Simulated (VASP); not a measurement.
# ZrN2 (I4_1/amd) in VASP: single point with LDA

Aim: the single point of ZrN2 with LDA.

Everything below comes from runs of VASP 6.6.1. Logs are shortened: lines on timing, memory, paths and dates and some standing lists are left out, and cuts for length are marked.

## Step 1: The cell of the first run

Symmetry: I4_1/amd, No. 141, tetragonal system. Conventional cell: a = 4.136 Å, b = 4.136 Å, c = 10.340 Å, α = 90.00°, β = 90.00°, γ = 90.00°. Zr (site symmetry -4m2) has 6 N at 2.11 to 2.18 Å within 2.8 Å. Within 2.8 Å of N (site symmetry 2mm) lie 3 Zr at 2.11 to 2.18 Å and 2 N at 2.73 Å.

## Step 2: Single point, LDA

The input, INCAR:

```
  ALGO = Normal
  EDIFF = 1E-6
  ENCUT = 520
  ISIF = 2
  ISMEAR = 0
  LASPH = True
  LCHARG = False
  LREAL = False
  LWAVE = False
  NBANDS = 31
  NELM = 60
  PREC = Accurate
  SIGMA = 0.1
```

The input, KPOINTS:

```
k-points
0
Gamma
  12 12 12
```

The input, POSCAR:

```
ZrN2
1.0
   -2.0678324910      2.0678324910      5.1701343919
    2.0678324910     -2.0678324910      5.1701343919
    2.0678324910      2.0678324910     -5.1701343919
Zr N
2 4
Direct
    0.0000000000      0.0000000000      0.0000000000
    0.7500000000      0.2500000000      0.5000000000
    0.7891033666      0.7891033666      0.0000000000
    0.2108966334      0.2108966334      0.0000000000
    0.9608966334      0.4608966334      0.5000000000
    0.5391033666      0.0391033666      0.5000000000
```

Potentials or basis: VASP PAW LDA potentials, release 64 (Zr_sv, N).

Run with:

```
$ cat potpaw_LDA.64/Zr_sv/POTCAR potpaw_LDA.64/N/POTCAR > POTCAR
$ mpirun -np 1 vasp_std > vasp.out
```

OUTCAR:

```text
EDIFF = 1E-6
   ENCUT = 520
   ISIF = 2
   ISMEAR = 0
   LASPH = True
   LREAL = False
   NELM = 60
   PREC = Accurate

 ion  position               nearest neighbor table
   1  0.000  0.000  0.000-   6 2.11   5 2.11   6 2.11   5 2.11   4 2.18   3 2.18   2 3.31   2 3.31
                             2 3.31   2 3.31
   2  0.750  0.250  0.500-   3 2.11   4 2.11   3 2.11   4 2.11   5 2.18   6 2.18   1 3.31   1 3.31
                             1 3.31   1 3.31
   3  0.789  0.789  0.000-   2 2.11   2 2.11   1 2.18
   4  0.211  0.211  0.000-   2 2.11   2 2.11   1 2.18
   5  0.961  0.461  0.500-   1 2.11   1 2.11   2 2.18
   6  0.539  0.039  0.500-   1 2.11   1 2.11   2 2.18

  LATTYP: Found a body centered tetragonal cell.
 ALAT       =     4.1356649820
 C/A-ratio  =     2.5002675093

  Lattice vectors:

 A1 = (  -2.0678324910,   2.0678324910,   5.1701343919)
 A2 = (   2.0678324910,  -2.0678324910,   5.1701343919)
 A3 = (   2.0678324910,   2.0678324910,  -5.1701343919)

Analysis of symmetry for initial positions (statically):
=====================================================================
 Subroutine PRICEL returns:
 Original cell was already a primitive cell.

 Routine SETGRP: Setting up the symmetry group for a
 body centered tetragonal supercell.

 Subroutine GETGRP returns: Found 16 space group operations
 (whereof  8 operations were pure point group operations)
 out of a pool of 16 trial point group operations.

The static configuration has the point symmetry D_2d.
 The point group associated with its full space group is D_4h.

Analysis of symmetry for dynamics (positions and initial velocities):
=====================================================================
 Subroutine PRICEL returns:
 Original cell was already a primitive cell.

 Routine SETGRP: Setting up the symmetry group for a
 body centered tetragonal supercell.

 Subroutine GETGRP returns: Found 16 space group operations
 (whereof  8 operations were pure point group operations)
 out of a pool of 16 trial point group operations.

The dynamic configuration has the point symmetry D_2d.
 The point group associated with its full space group is D_4h.

 Subroutine INISYM returns: Found 16 space group operations
 (whereof  8 operations are pure point group operations),
 and found     1 'primitive' translations

----------------------------------------------------------------------------------------

                                     Primitive cell

  volume of cell :      88.4286

  direct lattice vectors                    reciprocal lattice vectors
    -2.067832491  2.067832491  5.170134392     0.000000000  0.241799083  0.096709285
     2.067832491 -2.067832491  5.170134392     0.241799083  0.000000000  0.096709285
     2.067832491  2.067832491 -5.170134392     0.241799083  0.241799083  0.000000000

  length of vectors
     5.939878118  5.939878118  5.939878118     0.260421739  0.260421739  0.341955542

  position of ions in fractional coordinates (direct lattice)
     0.000000000  0.000000000  0.000000000
     0.750000000  0.250000000  0.500000000
     0.789103367  0.789103367  0.000000000
     0.210896633  0.210896633  0.000000000
     0.960896633  0.460896633  0.500000000
     0.539103367  0.039103367  0.500000000

  ion indices of the primitive-cell ions
   primitive index   ion index
                 1           1
                 2           2
                 3           3
                 4           4
                 5           5
                 6           6

----------------------------------------------------------------------------------------

 KPOINTS: k-points

Automatic generation of k-mesh.
 Grid dimensions read from file:
 generate k-points for:   12   12   12

 Generating k-lattice:

  Cartesian coordinates                     Fractional coordinates (reciprocal lattice)
     0.000000000  0.020149924  0.008059107     0.083333333  0.000000000 -0.000000000
     0.020149924  0.000000000  0.008059107     0.000000000  0.083333333 -0.000000000
     0.020149924  0.020149924  0.000000000     0.000000000  0.000000000  0.083333333

  Length of vectors
     0.021701812  0.021701812  0.028496295

  Shift w.r.t. Gamma in fractional coordinates (k-lattice)
     0.000000000  0.000000000  0.000000000

 Subroutine IBZKPT returns following result:
 ===========================================

 Found    163 irreducible k-points:

 Following reciprocal coordinates:
            Coordinates               Weight
  0.000000  0.000000  0.000000      1.000000
  0.083333 -0.000000  0.000000      8.000000
  0.166667 -0.000000  0.000000      8.000000
  0.250000 -0.000000  0.000000      8.000000
  0.333333 -0.000000  0.000000      8.000000
  0.416667  0.000000 -0.000000      8.000000
[... 16 lines left out ...]
  0.500000  0.166667  0.000000     16.000000
 -0.416667  0.166667  0.000000     16.000000
 [... further k-points ...]
   k-points           NKPTS =    163   k-points in BZ     NKDIM =    163   number of bands    NBANDS=     31
   number of dos      NEDOS =    301   number of ions     NIONS =      6
   total plane-waves  NPLWV = 110592
   dimension x,y,z NGX =    48 NGY =   48 NGZ =   48
   dimension x,y,z NGXF=    96 NGYF=   96 NGZF=   96
   ions per type =               2   4
   NGX,Y,Z   is equivalent  to a cutoff of  13.43, 13.43, 13.43 a.u.
   NGXF,Y,Z  is equivalent  to a cutoff of  26.87, 26.87, 26.87 a.u.
 SYSTEM =  unknown system
   PREC   = accura    normal or accurate (medium, high low for compatibility)
   ISTART =      0    job   : 0-new  1-cont  2-samecut
   ICHARG =      2    charge: 1-file 2-atom 10-const
   ISPIN  =      1    spin polarized calculation?
   LNONCOLLINEAR =      F non collinear calculations
   LSORBIT =      F    spin-orbit coupling
   LASPH  =      T    aspherical Exc in radial PAW
   ENCUT  =  520.0 eV  38.22 Ry    6.18 a.u.  11.04 11.04 11.04*2*pi/ulx,y,z
   NELM   =     60;   NELMIN=  2; NELMDL= -5     # of ELM steps
   EDIFF  = 0.1E-05   stopping-criterion for ELM
   LREAL  =      F    real-space projection
   EDIFFG = 0.1E-04   stopping-criterion for IOM
   NSW    =      0    number of steps for IOM
   IBRION =     -1    ionic relax: 0-MD 1-quasi-New 2-CG
   NFREE  =      0    steps in history (QN), initial steepest desc. (CG)
   ISIF   =      2    stress and relaxation
   ISYM   =      2    0-nonsym 1-usesym 2-fastsym
   POTIM  = 0.5000    time-step for ionic-motion
   TEBEG  =    0.0;   TEEND  =   0.0 temperature during run
   PSTRESS=    0.0 pullay stress
   NELECT =      44.0000    total number of electrons
   NUPDOWN=      -1.0000    fix difference up-down
   EMIN   =  10.00;   EMAX   =-10.00  energy-range for DOS
   EFERMI =   0.00;   METHOD = LEGACY
   ISMEAR =     0;   SIGMA  =   0.10  broadening in eV -4-tet -1-fermi 0-gaus
   EFERMI_NEDOS =   21; number of points for ismear=-14 and -15
   IALGO  =     38    algorithm
   IMIX   =      4    mixing-type and parameters
     AMIX     =   0.40;   BMIX     =  1.00
     AMIX_MAG =   1.60;   BMIX_MAG =  1.00
  volume/ion in A,a.u.               =      14.74        99.46
  Fermi-wavevector in a.u.,A,eV,Ry     =   1.297264  2.451473 22.897145  1.682893
  Thomas-Fermi vector in A             =   2.428667
   LORBIT       =      0    0 simple, 1 ext, 2 COOP (PROOUT), +10 PAW based schemes
   GGA     = CA    functional components
   LHFCALC =     F    Hartree Fock is set to
   AEXX    =    0.0000 exact exchange contribution
   IVDW    =     0    specifies the selected vdW correction
   LEPSILON=     F    determine dielectric tensor
   LRPA    =     F    only Hartree local field effects (RPA)
 non-spin polarized calculation
 Gauss-broadening in eV      SIGMA  =   0.10
  energy-cutoff  :      520.00
  volume of cell :       88.43
 maximum number of plane-waves:      2407
 NGX is ok and might be reduce to    48
   NGX = 23   NGY = 23   NGZ = 23

 number of electron      44.0000000 magnetization

 Free energy of the ion-electron system (eV)
  ---------------------------------------------------
  ext. energy  EPLUGINS =         0.00000000
  ---------------------------------------------------
  free energy    TOTEN  =       -55.58928874 eV

  energy without entropy =      -55.56391904  energy(sigma->0) =      -55.57660389

 E-fermi :   3.5980     XC(G=0): -10.6048

 val. band max:        3.5954274465   @ k =  -0.0833   0.0833   0.0000
 cond. band min:       3.6000192430   @ k =  -0.4167   0.4167   0.4167
 fundamental gap:      0.0045917965
 Fermi energy:         3.5979931571

 k-point     1 :       0.0000    0.0000    0.0000
  band No.  band energies     occupation
      1     -43.2024      2.00000
      2     -43.1146      2.00000
      3     -21.9519      2.00000
      4     -21.5953      2.00000
      5     -21.5953      2.00000
      6     -21.4650      2.00000
[... 23 lines left out ...]
     30       9.2281      0.00000
     31       9.8591      0.00000

 k-point     2 :       0.0833   -0.0000    0.0000
  band No.  band energies     occupation
      1     -43.2011      2.00000
      2     -43.1156      2.00000
      3     -21.9490      2.00000
      4     -21.6100      2.00000
      5     -21.5966      2.00000
      6     -21.4709      2.00000
[... 23 lines left out ...]
     30       9.2960      0.00000
     31       9.9929      0.00000

 k-point     3 :       0.1667   -0.0000    0.0000
  band No.  band energies     occupation
      1     -43.1974      2.00000
      2     -43.1183      2.00000
      3     -21.9414      2.00000
      4     -21.6490      2.00000
      5     -21.5999      2.00000
      6     -21.4854      2.00000
[... 703 lines left out ...]
     30      10.0873      0.00000
     31      12.1238      0.00000

 k-point    24 :      -0.4167    0.1667    0.0000
  band No.  band energies     occupation
      1     -43.1786      2.00000
      2     -43.1320      2.00000
      3     -21.9345      2.00000
      4     -21.7902      2.00000
      5     -21.6401      2.00000
      6     -21.5581      2.00000
[... 23 lines left out ...]
     30      10.1401      0.00000
     31      12.0331      0.00000

 [... further k-points ...]

------------------------ aborting loop because EDIFF is reached ----------------------------------------

  FORCE on cell =-STRESS in cart. coord.  units (eV):
  Direction    XX          YY          ZZ          XY          YZ          ZX
  --------------------------------------------------------------------------------------
  -------------------------------------------------------------------------------------
  Total        0.2254169      0.2254169      0.2285619      0.0000000      0.0000000      0.0000000
  in kB        4.0841767      4.0841767      4.1411585      0.0000000      0.0000000      0.0000000
  external PRESSURE =       4.1031706 kB  Pullay stress =       0.0000000 kB

 VOLUME and BASIS-vectors are now :
 -----------------------------------------------------------------------------
  energy-cutoff  :      520.00
  volume of cell :       88.43
      direct lattice vectors                 reciprocal lattice vectors
    -2.067832491  2.067832491  5.170134392     0.000000000  0.241799083  0.096709285
     2.067832491 -2.067832491  5.170134392     0.241799083  0.000000000  0.096709285
     2.067832491  2.067832491 -5.170134392     0.241799083  0.241799083  0.000000000

 POSITION                                       TOTAL-FORCE (eV/Angst)
 -----------------------------------------------------------------------------------
      0.00000      0.00000      0.00000        -0.000000     -0.000000     -0.000000
      0.00000      2.06783      2.58507        -0.000000     -0.000000     -0.000000
      0.00000      0.00000      8.15954         0.000000     -0.000000     -0.014015
      0.00000      0.00000      2.18073         0.000000     -0.000000      0.014015
      0.00000      2.06783      4.76580        -0.000000      0.000000      0.014015
      0.00000      2.06783      0.40434        -0.000000      0.000000     -0.014015
 -----------------------------------------------------------------------------------
    total drift:                                0.000000     -0.000000      0.000000

  FREE ENERGIE OF THE ION-ELECTRON SYSTEM (eV)
  ---------------------------------------------------
  free  energy   TOTEN  =       -55.5892887365 eV

  energy  without entropy=      -55.5639190441  energy(sigma->0) =      -55.57660389
```

It took 11 min on 1 thread of AMD EPYC 7R13 (Zen 3), shared host; peak memory 0.48 GiB.

Results:

```yaml
Free_energy: -55.5893 eV
Pressure: 0.4 GPa
Largest_force: 0.014 eV/Å
Band_gap_on_the_k_mesh: zero (bands 22 and 23 overlap by 0.40 eV)
```

Forces in eV/Å, atoms in the order of the input:
```
Zr   0.000  0.000  0.000
Zr   0.000  0.000  0.000
N    0.000  0.000 -0.014
N    0.000  0.000  0.014
N    0.000  0.000  0.014
N    0.000  0.000 -0.014
```

Levels at points of the mesh, in eV from the Fermi level:
```tsv
k point	band 18	band 19	band 20	band 21	band 22	band 23	band 24	band 25	band 26	band 27
(0.00, 0.00, 0.00)	-1.25	-1.12	0.05	0.10	0.10	0.39	0.39	2.88	4.28	5.57
(0.50, 0.00, 0.00)	-1.71	-1.28	-1.21	-1.10	-0.37	0.17	0.42	4.74	5.03	5.16
(0.50, 0.50, 0.00)	-3.01	-1.88	-1.88	-1.30	-1.30	0.71	0.71	5.14	5.14	5.60
(0.50, 0.50, 0.50)	-1.21	-0.44	-0.44	-0.28	-0.28	0.73	0.73	3.51	3.51	5.34
```
